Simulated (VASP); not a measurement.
# Co (Fm-3m) in VASP: a series of runs

Runs on Co. Level: PBEsol. Tasks: relaxation of cell and atoms, single point.

Everything below comes from runs of VASP 6.6.1. Logs are shortened: lines on timing, memory, paths and dates and some standing lists are left out, and cuts for length are marked.

### Step 1. The cell of the first run

Symmetry: Fm-3m, No. 225, cubic system. Conventional cell: a = 3.487 Å, b = 3.487 Å, c = 3.487 Å, α = 90.00°, β = 90.00°, γ = 90.00°. Co (site symmetry m-3m) has 12 Co at 2.47 Å within 3.3 Å.

### Step 2. Relaxation of cell and atoms, PBEsol, collinear spin, ferromagnetic start

Contents of INCAR:

```
  PREC = Accurate
  ENCUT = 600
  EDIFF = 1E-7
  ISMEAR = 0
  SIGMA = 0.1
  LREAL = F
  LASPH = T
  NELM = 150
  ALGO = Normal
  ISIF = 3
  LWAVE = F
  LCHARG = F
  ISPIN = 2
  MAGMOM = 1.93
  LORBIT = 11
  LMAXMIX = 4
  GGA = PS
  IBRION = 2
  NSW = 80
  EDIFFG = -0.01
```

Contents of KPOINTS:

```
regular mesh
0
Gamma
  20 20 20
```

Contents of POSCAR:

```
Co
1.0
    0.0000000000      1.7436948335      1.7436948335
    1.7436948335      0.0000000000      1.7436948335
    1.7436948335      1.7436948335      0.0000000000
Co
1
Direct
    0.0000000000      0.0000000000      0.0000000000
```

Potentials or basis: VASP PAW PBE potentials, release 64 (Co).

Started as:

```bash
> cat potpaw_PBE.64/Co/POTCAR > POTCAR
> mpirun -np 1 vasp_std > vasp.out
```

OUTCAR:

```text
PREC = Accurate
   ENCUT = 600
   EDIFF = 1E-7
   ISMEAR = 0
   LREAL = F
   LASPH = T
   NELM = 150
   ISIF = 3
   ISPIN = 2
   LORBIT = 11
   GGA = PS
   IBRION = 2
   NSW = 80
   EDIFFG = -0.01

 ion  position               nearest neighbor table
   1  0.000  0.000  0.000-

  LATTYP: Found a face centered cubic cell.
 ALAT       =     3.4873896670

  Lattice vectors:

 A1 = (   0.0000000000,   1.7436948335,   1.7436948335)
 A2 = (   1.7436948335,   0.0000000000,   1.7436948335)
 A3 = (   1.7436948335,   1.7436948335,   0.0000000000)

Analysis of symmetry for initial positions (statically):
=====================================================================
 Subroutine PRICEL returns:
 Original cell was already a primitive cell.

 Routine SETGRP: Setting up the symmetry group for a
 face centered cubic supercell.

 Subroutine GETGRP returns: Found 48 space group operations
 (whereof 48 operations were pure point group operations)
 out of a pool of 48 trial point group operations.

The static configuration has the point symmetry O_h .

Analysis of symmetry for dynamics (positions and initial velocities):
=====================================================================
 Subroutine PRICEL returns:
 Original cell was already a primitive cell.

 Routine SETGRP: Setting up the symmetry group for a
 face centered cubic supercell.

 Subroutine GETGRP returns: Found 48 space group operations
 (whereof 48 operations were pure point group operations)
 out of a pool of 48 trial point group operations.

The dynamic configuration has the point symmetry O_h .

Analysis of structural, dynamic, and magnetic symmetry:
=====================================================================
 Subroutine PRICEL returns:
 Original cell was already a primitive cell.

 Routine SETGRP: Setting up the symmetry group for a
 face centered cubic supercell.

 Subroutine GETGRP returns: Found 48 space group operations
 (whereof 48 operations were pure point group operations)
 out of a pool of 48 trial point group operations.

The overall configuration has the point symmetry O_h .

 Subroutine INISYM returns: Found 48 space group operations
 (whereof 48 operations are pure point group operations),
 and found     1 'primitive' translations

----------------------------------------------------------------------------------------

                                     Primitive cell

  volume of cell :      10.6033

  direct lattice vectors                    reciprocal lattice vectors
     0.000000000  1.743694833  1.743694833    -0.286747423  0.286747423  0.286747423
     1.743694833  0.000000000  1.743694833     0.286747423 -0.286747423  0.286747423
     1.743694833  1.743694833  0.000000000     0.286747423  0.286747423 -0.286747423

  length of vectors
     2.465956882  2.465956882  2.465956882     0.496661106  0.496661106  0.496661106

  position of ions in fractional coordinates (direct lattice)
     0.000000000  0.000000000  0.000000000

  ion indices of the primitive-cell ions
   primitive index   ion index
                 1           1

----------------------------------------------------------------------------------------

 KPOINTS: regular mesh

Automatic generation of k-mesh.
 Grid dimensions read from file:
 generate k-points for:   20   20   20

 Generating k-lattice:

  Cartesian coordinates                     Fractional coordinates (reciprocal lattice)
    -0.014337371  0.014337371  0.014337371     0.050000000  0.000000000  0.000000000
     0.014337371 -0.014337371  0.014337371     0.000000000  0.050000000  0.000000000
     0.014337371  0.014337371 -0.014337371     0.000000000  0.000000000  0.050000000

  Length of vectors
     0.024833055  0.024833055  0.024833055

  Shift w.r.t. Gamma in fractional coordinates (k-lattice)
     0.000000000  0.000000000  0.000000000

 Subroutine IBZKPT returns following result:
 ===========================================

 Found    256 irreducible k-points:

 Following reciprocal coordinates:
            Coordinates               Weight
  0.000000  0.000000  0.000000      1.000000
  0.050000  0.000000  0.000000      8.000000
  0.100000  0.000000  0.000000      8.000000
  0.150000  0.000000  0.000000      8.000000
  0.200000  0.000000  0.000000      8.000000
  0.250000  0.000000  0.000000      8.000000
[... 16 lines left out ...]
 -0.400000  0.050000  0.000000     24.000000
 -0.350000  0.050000  0.000000     24.000000
 [... further k-points ...]
   k-points           NKPTS =    256   k-points in BZ     NKDIM =    256   number of bands    NBANDS=      9
   number of dos      NEDOS =    301   number of ions     NIONS =      1
   total plane-waves  NPLWV =   8000
   dimension x,y,z NGX =    20 NGY =   20 NGZ =   20
   dimension x,y,z NGXF=    40 NGYF=   40 NGZF=   40
   ions per type =               1
   NGX,Y,Z   is equivalent  to a cutoff of  13.48, 13.48, 13.48 a.u.
   NGXF,Y,Z  is equivalent  to a cutoff of  26.97, 26.97, 26.97 a.u.
 SYSTEM =  unknown system
   PREC   = accura    normal or accurate (medium, high low for compatibility)
   ISTART =      0    job   : 0-new  1-cont  2-samecut
   ICHARG =      2    charge: 1-file 2-atom 10-const
   ISPIN  =      2    spin polarized calculation?
   LNONCOLLINEAR =      F non collinear calculations
   LSORBIT =      F    spin-orbit coupling
   LASPH  =      T    aspherical Exc in radial PAW
   ENCUT  =  600.0 eV  44.10 Ry    6.64 a.u.   4.93  4.93  4.93*2*pi/ulx,y,z
   NELM   =    150;   NELMIN=  2; NELMDL= -5     # of ELM steps
   EDIFF  = 0.1E-06   stopping-criterion for ELM
   LREAL  =      F    real-space projection
   EDIFFG = -.1E-01   stopping-criterion for IOM
   NSW    =     80    number of steps for IOM
   IBRION =      2    ionic relax: 0-MD 1-quasi-New 2-CG
   NFREE  =      1    steps in history (QN), initial steepest desc. (CG)
   ISIF   =      3    stress and relaxation
   ISYM   =      2    0-nonsym 1-usesym 2-fastsym
   POTIM  = 0.5000    time-step for ionic-motion
   TEBEG  =    0.0;   TEEND  =   0.0 temperature during run
   PSTRESS=    0.0 pullay stress
   NELECT =       9.0000    total number of electrons
   NUPDOWN=      -1.0000    fix difference up-down
   EMIN   =  10.00;   EMAX   =-10.00  energy-range for DOS
   EFERMI =   0.00;   METHOD = LEGACY
   ISMEAR =     0;   SIGMA  =   0.10  broadening in eV -4-tet -1-fermi 0-gaus
   EFERMI_NEDOS =   21; number of points for ismear=-14 and -15
   IALGO  =     38    algorithm
   IMIX   =      4    mixing-type and parameters
     AMIX     =   0.40;   BMIX     =  1.00
     AMIX_MAG =   1.60;   BMIX_MAG =  1.00
  volume/ion in A,a.u.               =      10.60        71.55
  Fermi-wavevector in a.u.,A,eV,Ry     =   1.550036  2.929144 32.689526  2.402612
  Thomas-Fermi vector in A             =   2.654757
   LORBIT       =     11    0 simple, 1 ext, 2 COOP (PROOUT), +10 PAW based schemes
   GGA     = PS    functional components
   LHFCALC =     F    Hartree Fock is set to
   AEXX    =    0.0000 exact exchange contribution
   IVDW    =     0    specifies the selected vdW correction
   LEPSILON=     F    determine dielectric tensor
   LRPA    =     F    only Hartree local field effects (RPA)
 conjugate gradient relaxation of ions
 spin polarized calculation
 Gauss-broadening in eV      SIGMA  =   0.10
  energy-cutoff  :      600.00
  volume of cell :       10.60
 maximum number of plane-waves:       365
   NGX =  9   NGY =  9   NGZ =  9

--------------------------------------- Ionic step        1  -------------------------------------------

 number of electron       8.9999995 magnetization       1.6216616

 Free energy of the ion-electron system (eV)
  ---------------------------------------------------
  ext. energy  EPLUGINS =         0.00000000
  ---------------------------------------------------
  free energy    TOTEN  =        -7.71519490 eV

  energy without entropy =       -7.70927374  energy(sigma->0) =       -7.71223432

------------------------ aborting loop because EDIFF is reached ----------------------------------------

  FORCE on cell =-STRESS in cart. coord.  units (eV):
  Direction    XX          YY          ZZ          XY          YZ          ZX
  --------------------------------------------------------------------------------------
  -------------------------------------------------------------------------------------
  Total       -0.3239087     -0.3239087     -0.3239087      0.0000000      0.0000000      0.0000000
  in kB      -48.9431377    -48.9431377    -48.9431377      0.0000000      0.0000000      0.0000000
  external PRESSURE =     -48.9431377 kB  Pullay stress =       0.0000000 kB
[... 55 lines left out ...]
  energy  without entropy=       -7.7072144349  energy(sigma->0) =       -7.71002990

--------------------------------------- Ionic step        3  -------------------------------------------

 number of electron       9.0000000 magnetization       1.6135950

 Free energy of the ion-electron system (eV)
  ---------------------------------------------------
  ext. energy  EPLUGINS =         0.00000000
  ---------------------------------------------------
  free energy    TOTEN  =        -7.71861402 eV

  energy without entropy =       -7.71289049  energy(sigma->0) =       -7.71575226

 E-fermi :  10.7831     XC(G=0): -13.8396

 val. band max:       10.7813405421   @ k =   0.3000   0.2000   0.0500
 cond. band min:      10.7841042335   @ k =  -0.4500   0.3000   0.1000
 fundamental gap:      0.0027636914
 Fermi energy:        10.7830713770

 spin component 1

 k-point     1 :       0.0000    0.0000    0.0000
  band No.  band energies     occupation
      1       1.4564      1.00000
      2       8.0238      1.00000
      3       8.0238      1.00000
      4       8.0238      1.00000
      5       9.1864      1.00000
      6       9.1864      1.00000
      7      34.1371      0.00000
      8      38.8293      0.00000
      9      38.8293      0.00000
[... 265 lines left out ...]
 k-point    24 :      -0.3500    0.0500    0.0000
  band No.  band energies     occupation
      1       5.1494      1.00000
      2       7.9963      1.00000
      3       8.0549      1.00000
      4       8.4156      1.00000
      5       9.7264      1.00000
      6      10.1528      1.00000
      7      20.6917      0.00000
      8      32.6053      0.00000
      9      35.4255      0.00000

 [... further k-points ...]

 spin component 2

 k-point     1 :       0.0000    0.0000    0.0000
  band No.  band energies     occupation
      1       1.5496      1.00000
      2       9.5809      1.00000
      3       9.5809      1.00000
      4       9.5809      1.00000
      5      11.0832      0.00001
      6      11.0832      0.00001
      7      33.9566      0.00000
      8      39.0084      0.00000
      9      39.0084      0.00000
[... 304 lines left out ...]
  FREE ENERGIE OF THE ION-ELECTRON SYSTEM (eV)
  ---------------------------------------------------
  free  energy   TOTEN  =        -7.7186140184 eV

  energy  without entropy=       -7.7128904923  energy(sigma->0) =       -7.71575226

 reached required accuracy - stopping structural energy minimisation

 total charge

# of ion       s       p       d       tot
------------------------------------------
    1        0.510   0.566   7.283   8.359

 magnetization (x)

# of ion       s       p       d       tot
------------------------------------------
    1       -0.013  -0.046   1.677   1.618
```

Run time: 54 s. Hardware: 1 thread of Intel Xeon 6975P-C (Granite Rapids), shared host; peak memory 0.18 GiB.

Results:

```yaml
Free_energy: -7.7186 eV
Relaxed_volume: 10.39 Å³/atom
Relaxed_cell: a = 2.449 Å, b = 2.449 Å, c = 2.449 Å, α = 60.00°, β = 60.00°, γ = 60.00°
Space_group_after_relaxing_to_0.05_Å: Fm-3m (No. 225)
Energy_gained_by_relaxing: 3.4 meV/atom
Ionic_steps: 3
Pressure_after_relaxing: 0.0 GPa
Net_moment: 1.61 μB per cell
Site_moments: Co +1.62 μB
Valence_electrons_inside_the_program's_atomic_spheres: Co 8.36
```

Step by step:
| step | energy change (eV) | largest force (eV/Å) | pressure (GPa) | volume (Å³) |
| --- | --- | --- | --- | --- |
| 1 | 0.0000 | 0.0000 | -4.89 | 10.60 |
| 2 | 0.0023 | 0.0000 | 7.01 | 10.11 |
| 3 | -0.0034 | 0.0000 | -0.01 | 10.39 |

Final structure:
```
CELL_PARAMETERS angstrom
0.00000 1.73169 1.73169
1.73169 0.00000 1.73169
1.73169 1.73169 0.00000
ATOMIC_POSITIONS crystal
Co 0.00000 0.00000 0.00000
```

Levels at points of the mesh, in eV from the Fermi level:
Spin up:
| k point | band 1 | band 2 | band 3 | band 4 | band 5 | band 6 | band 7 | band 8 | band 9 |
| --- | --- | --- | --- | --- | --- | --- | --- | --- | --- |
| (0.00, 0.00, 0.00) | -9.33 | -2.76 | -2.76 | -2.76 | -1.60 | -1.60 | 23.35 | 28.05 | 28.05 |
| (0.50, 0.00, 0.00) | -5.43 | -2.88 | -2.88 | -0.65 | -0.65 | -0.37 | 6.51 | 21.90 | 25.64 |
| (0.50, 0.50, 0.00) | -5.51 | -4.85 | -0.75 | -0.38 | -0.38 | 2.55 | 10.03 | 15.29 | 15.29 |
Spin down:
| k point | band 1 | band 2 | band 3 | band 4 | band 5 | band 6 | band 7 | band 8 |
| --- | --- | --- | --- | --- | --- | --- | --- | --- |
| (0.00, 0.00, 0.00) | -9.23 | -1.20 | -1.20 | -1.20 | 0.30 | 0.30 | 23.17 | 28.23 |
| (0.50, 0.00, 0.00) | -4.50 | -1.24 | -1.24 | -0.32 | 1.21 | 1.21 | 7.55 | 21.73 |
| (0.50, 0.50, 0.00) | -4.37 | -3.60 | 1.24 | 1.42 | 1.42 | 2.65 | 10.97 | 15.51 |

Caveat: the PAW data sets were made with another functional, which shifts forces and pressure a little.

[end of part 1 of 2]
